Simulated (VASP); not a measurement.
# NaI (Fm-3m) in VASP: vibrations by perturbation theory with LDA

Aim: the vibrations by perturbation theory of NaI with LDA.

Everything below comes from runs of VASP 6.6.1. Logs are shortened: lines on timing, memory, paths and dates and some standing lists are left out, and cuts for length are marked.

**1. The cell of the first run**

Symmetry: Fm-3m, No. 225, cubic system. Conventional cell: a = 6.640 Å, b = 6.640 Å, c = 6.640 Å, α = 90.00°, β = 90.00°, γ = 90.00°. Within 4.4 Å of Na (site symmetry m-3m) lie 6 I at 3.32 Å. Within 4.4 Å of I (site symmetry m-3m) lie 6 Na at 3.32 Å.

**2. Vibrations by perturbation theory, LDA**

Input file INCAR:

```
SYSTEM = NaI
PREC     = Accurate       ! precision mode
ENCUT    = 500            ! plane-wave cutoff, eV
EDIFF    = 1E-8           ! SCF threshold, eV
ISMEAR   = 0              ! smearing method
SIGMA    = 0.01           ! smearing width, eV
LREAL    = .FALSE.        ! projectors in reciprocal space
LASPH    = .TRUE.         ! aspherical terms in the spheres
NELM     = 120            ! most SCF steps
ALGO     = Normal         ! electronic algorithm
ISIF     = 2              ! what is computed and relaxed
LWAVE    = .FALSE.        ! write WAVECAR
LCHARG   = .FALSE.        ! write CHGCAR
IBRION   = 8              ! ionic algorithm
NSW      = 1              ! ionic steps
LEPSILON = .TRUE.         ! dielectric tensor by DFPT
GGA_COMPAT= .FALSE.
```

Input file KPOINTS:

```
Automatic mesh
0
G
  6 6 6
  0 0 0
```

Input file POSCAR:

```
NaI
1.0
    0.0000000000      3.3200000000      3.3200000000
    3.3200000000      0.0000000000      3.3200000000
    3.3200000000      3.3200000000      0.0000000000
Na I
1 1
Direct
    0.0000000000      0.0000000000      0.0000000000
    0.5000000000      0.5000000000      0.5000000000
```

Potentials or basis: VASP PAW LDA potentials, release 64 (Na_pv, I).

On the command line:

```sh
$ cat potpaw_LDA.64/Na_pv/POTCAR potpaw_LDA.64/I/POTCAR > POTCAR
$ mpirun -np 1 vasp_std > vasp.out
```

OUTCAR:

```text
SYSTEM = NaI
   PREC = Accurate
   ENCUT = 500
   EDIFF = 1E-8
   ISMEAR = 0
   LREAL = .FALSE.
   LASPH = .TRUE.
   NELM = 120
   ISIF = 2
   IBRION = 8
   NSW = 1
   LEPSILON = .TRUE.

 ion  position               nearest neighbor table
   1  0.000  0.000  0.000-
   2  0.500  0.500  0.500-

  LATTYP: Found a face centered cubic cell.
 ALAT       =     6.6400000000

  Lattice vectors:

 A1 = (   0.0000000000,   3.3200000000,   3.3200000000)
 A2 = (   3.3200000000,   0.0000000000,   3.3200000000)
 A3 = (   3.3200000000,   3.3200000000,   0.0000000000)

Analysis of symmetry for initial positions (statically):
=====================================================================
 Subroutine PRICEL returns:
 Original cell was already a primitive cell.

 Routine SETGRP: Setting up the symmetry group for a
 face centered cubic supercell.

 Subroutine GETGRP returns: Found 48 space group operations
 (whereof 48 operations were pure point group operations)
 out of a pool of 48 trial point group operations.

The static configuration has the point symmetry O_h .

Analysis of symmetry for dynamics (positions and initial velocities):
=====================================================================
 Subroutine PRICEL returns:
 Original cell was already a primitive cell.

 Routine SETGRP: Setting up the symmetry group for a
 face centered cubic supercell.

 Subroutine GETGRP returns: Found 48 space group operations
 (whereof 48 operations were pure point group operations)
 out of a pool of 48 trial point group operations.

The dynamic configuration has the point symmetry O_h .

 Subroutine INISYM returns: Found 48 space group operations
 (whereof 48 operations are pure point group operations),
 and found     1 'primitive' translations

----------------------------------------------------------------------------------------

                                     Primitive cell

  volume of cell :      73.1887

  direct lattice vectors                    reciprocal lattice vectors
     0.000000000  3.320000000  3.320000000    -0.150602410  0.150602410  0.150602410
     3.320000000  0.000000000  3.320000000     0.150602410 -0.150602410  0.150602410
     3.320000000  3.320000000  0.000000000     0.150602410  0.150602410 -0.150602410

  length of vectors
     4.695189027  4.695189027  4.695189027     0.260851025  0.260851025  0.260851025

  position of ions in fractional coordinates (direct lattice)
     0.000000000  0.000000000  0.000000000
     0.500000000  0.500000000  0.500000000

  ion indices of the primitive-cell ions
   primitive index   ion index
                 1           1
                 2           2

----------------------------------------------------------------------------------------

 KPOINTS: Automatic mesh

Automatic generation of k-mesh.
 Grid dimensions read from file:
 generate k-points for:    6    6    6

 Generating k-lattice:

  Cartesian coordinates                     Fractional coordinates (reciprocal lattice)
    -0.025100402  0.025100402  0.025100402     0.166666667  0.000000000  0.000000000
     0.025100402 -0.025100402  0.025100402     0.000000000  0.166666667  0.000000000
     0.025100402  0.025100402 -0.025100402     0.000000000  0.000000000  0.166666667

  Length of vectors
     0.043475171  0.043475171  0.043475171

  Shift w.r.t. Gamma in fractional coordinates (k-lattice)
     0.000000000  0.000000000  0.000000000
[... 329 lines left out ...]
     0.000000000  3.320000000  3.320000000    -0.150602410  0.150602410  0.150602410
     3.320000000  0.000000000  3.320000000     0.150602410 -0.150602410  0.150602410
     3.320000000  3.320000000  0.000000000     0.150602410  0.150602410 -0.150602410

 POSITION                                       TOTAL-FORCE (eV/Angst)
 -----------------------------------------------------------------------------------
      0.00000      0.00000      0.00000         0.000000      0.000000      0.000000
      3.32000      3.32000      3.32000        -0.000000     -0.000000     -0.000000
 -----------------------------------------------------------------------------------
    total drift:                                0.000000      0.000000      0.000000

  FREE ENERGIE OF THE ION-ELECTRON SYSTEM (eV)
  ---------------------------------------------------
  free  energy   TOTEN  =        -5.9131590521 eV

  energy  without entropy=       -5.9131590521  energy(sigma->0) =       -5.91315905

 HEAD OF MICROSCOPIC STATIC DIELECTRIC TENSOR (INDEPENDENT PARTICLE, excluding Hartree and local field effects)
 ------------------------------------------------------
           3.775715     0.000000    -0.000000
          -0.000000     3.775715     0.000000
           0.000000     0.000000     3.775715
 ------------------------------------------------------

 Free energy of the ion-electron system (eV)
  ---------------------------------------------------
  ---------------------------------------------------
  free energy    TOTEN  =        -0.52815357 eV

  energy without entropy =       -0.52815357

------------------------ aborting loop because EDIFF is reached ----------------------------------------

--------------------------------------- Ionic step        2  -------------------------------------------

------------------------ aborting loop because EDIFF is reached ----------------------------------------

--------------------------------------- Ionic step        3  -------------------------------------------

------------------------ aborting loop because EDIFF is reached ----------------------------------------

 PIEZOELECTRIC TENSOR FIELD DIRECTION 3  (e Angst)
 -----------------------------------------------------------------------------
    -0.00015  0.00000 -0.00000           (  0.00001  0.00000 -0.00000)
     0.00000 -0.00015  0.00000           (  0.00000  0.00001  0.00000)
    -0.00000  0.00000 -0.00121           ( -0.00000  0.00000  0.00001)

 PIEZOELECTRIC TENSOR FIELD DIRECTION 3  (C/m^2)
 -----------------------------------------------------------------------------
    -0.00003  0.00000 -0.00000
     0.00000 -0.00003  0.00000
    -0.00000  0.00000 -0.00026

--------------------------------------- Ionic step        4  -------------------------------------------

------------------------ aborting loop because EDIFF is reached ----------------------------------------

[... ionic steps 5 to 6 ...]

--------------------------------------- Ionic step        7  -------------------------------------------

 Free energy of the ion-electron system (eV)
  ---------------------------------------------------
  ---------------------------------------------------
  free energy    TOTEN  =        -0.08543486 eV

  energy without entropy =       -0.08543486

------------------------ aborting loop because EDIFF is reached ----------------------------------------

 INTERNAL STRAIN TENSOR  FOR ION    2  DIRECTION 1   (eV/Angst):
 -----------------------------------------------------------------------------
    -0.00211 -0.00000 -0.00000
    -0.00000  0.00674  0.00000
    -0.00000  0.00000  0.00674

 MACROSCOPIC STATIC DIELECTRIC TENSOR (including local field effects in DFT)
 ------------------------------------------------------
           3.341996     0.000000     0.000000
           0.000000     3.341996    -0.000000
           0.000000     0.000000     3.341996
 ------------------------------------------------------

 PIEZOELECTRIC TENSOR (including local field effects)  for field in x, y, z        (e  Angst)
          XX          YY          ZZ          XY          YZ          ZX
  --------------------------------------------------------------------------------
  x     0.00000     0.00000     0.00000     0.00000     0.00000     0.00000
  y     0.00000     0.00000     0.00000     0.00000     0.00000     0.00000
  z     0.00000     0.00000     0.00000     0.00000     0.00000     0.00000

 PIEZOELECTRIC TENSOR (including local field effects)  for field in x, y, z        (C/m^2)
          XX          YY          ZZ          XY          YZ          ZX
  --------------------------------------------------------------------------------
  x     0.00000     0.00000     0.00000     0.00000     0.00000     0.00000
  y     0.00000     0.00000     0.00000     0.00000     0.00000     0.00000
  z     0.00000     0.00000     0.00000     0.00000     0.00000     0.00000

 BORN EFFECTIVE CHARGES (including local field effects) (in |e|, cummulative output)
 ---------------------------------------------------------------------------------
 ion    1
    1     1.23436     0.00000     0.00000
    2    -0.00000     1.23436     0.00000
    3     0.00000     0.00000     1.23436
 ion    2
    1    -1.23436    -0.00000     0.00000
    2     0.00000    -1.23436     0.00000
    3     0.00000     0.00000    -1.23436

 INTERNAL STRAIN TENSOR FOR ION    2 for displacements in x,y,z  (eV/Angst):
          X           Y           Z          XY          YZ          ZX
  --------------------------------------------------------------------------------
  x     0.00000     0.00000     0.00000     0.00000     0.00000     0.00000
  y     0.00000     0.00000     0.00000     0.00000     0.00000     0.00000
  z     0.00000     0.00000     0.00000     0.00000     0.00000     0.00000

 SECOND DERIVATIVES (NOT SYMMETRIZED)
 ------------------------------------
               1X          1Y          1Z          2X          2Y          2Z
  1X    -0.384966    0.000000    0.000000    0.384966    0.000000    0.000000
  1Y     0.000000   -0.384966    0.000000    0.000000    0.384966    0.000000
  1Z     0.000000    0.000000   -0.384966    0.000000    0.000000    0.384966
  2X     0.374287    0.000000    0.000000   -0.374287    0.000000    0.000000
  2Y     0.000000    0.374287    0.000000    0.000000   -0.374287    0.000000
  2Z     0.000000    0.000000    0.374287    0.000000    0.000000   -0.374287

 Eigenvectors and eigenvalues of the dynamical matrix
 ----------------------------------------------------

   1 f  =    2.193948 THz    13.784981 2PiTHz   73.182226 cm-1     9.073436 meV
             X         Y         Z           dx          dy          dz
      0.000000  0.000000  0.000000     0.922076    0.000000    0.000000
      3.320000  3.320000  3.320000    -0.387008    0.000000    0.000000
[... 21 lines left out ...]
   6 f/i=    0.011012 THz     0.069188 2PiTHz    0.367307 cm-1     0.045540 meV
             X         Y         Z           dx          dy          dz
      0.000000  0.000000  0.000000     0.370732    0.111053    0.000000
      3.320000  3.320000  3.320000     0.883298    0.264593    0.000000

--------------------------------------------------------------------------------------------------------

 MACROSCOPIC STATIC DIELECTRIC TENSOR IONIC CONTRIBUTION
 ------------------------------------------------------
           9.922113     0.000000    -0.000000
           0.000000     9.922113    -0.000000
          -0.000000    -0.000000     9.922113
 ------------------------------------------------------

 ELASTIC MODULI CONTR FROM IONIC RELAXATION (kBar)
 Direction    XX          YY          ZZ          XY          YZ          ZX
 --------------------------------------------------------------------------------
 XX           0.0000      0.0000      0.0000      0.0000      0.0000      0.0000
 YY           0.0000      0.0000      0.0000      0.0000      0.0000      0.0000
 ZZ           0.0000      0.0000      0.0000      0.0000      0.0000      0.0000
 XY           0.0000      0.0000      0.0000      0.0000      0.0000      0.0000
 YZ           0.0000      0.0000      0.0000      0.0000      0.0000      0.0000
 ZX           0.0000      0.0000      0.0000      0.0000      0.0000      0.0000
 --------------------------------------------------------------------------------

 PIEZOELECTRIC TENSOR IONIC CONTR  for field in x, y, z        (C/m^2)
          XX          YY          ZZ          XY          YZ          ZX
  --------------------------------------------------------------------------------
  x     0.00000     0.00000     0.00000     0.00000     0.00000     0.00000
  y     0.00000     0.00000     0.00000     0.00000     0.00000     0.00000
  z     0.00000     0.00000     0.00000     0.00000     0.00000     0.00000
```

Run time: 3.8 min. Hardware: 1 thread of Intel Xeon 8481C, shared host; peak memory 0.25 GiB.

What came out:

```yaml
Electronic_dielectric_tensor_diagonal: 3.34
Born_charges_mean_of_the_diagonal: Na +1.23; I -1.23 e
Highest_phonon_frequency_at_Γ_LO-TO_splitting_left_out: 73 cm⁻¹
```

Phonon frequencies in cm⁻¹ (negative: imaginary):
```tsv
q point	frequencies
(0.000, 0.000, 0.000)	0 0 0 73 73 73
```

Electronic dielectric tensor:
```
3.34 0.00 0.00
0.00 3.34 0.00
0.00 0.00 3.34
```

Born effective charge tensors (e):
atom 1, Na
```
1.23 0.00 0.00
0.00 1.23 0.00
0.00 0.00 1.23
```
atom 2, I
```
-1.23  0.00  0.00
 0.00 -1.23  0.00
 0.00  0.00 -1.23
```

Caveat: the cell stands under pressure or tension, which shifts response properties; spin-orbit coupling is left out, which moves the levels of the heavy elements.
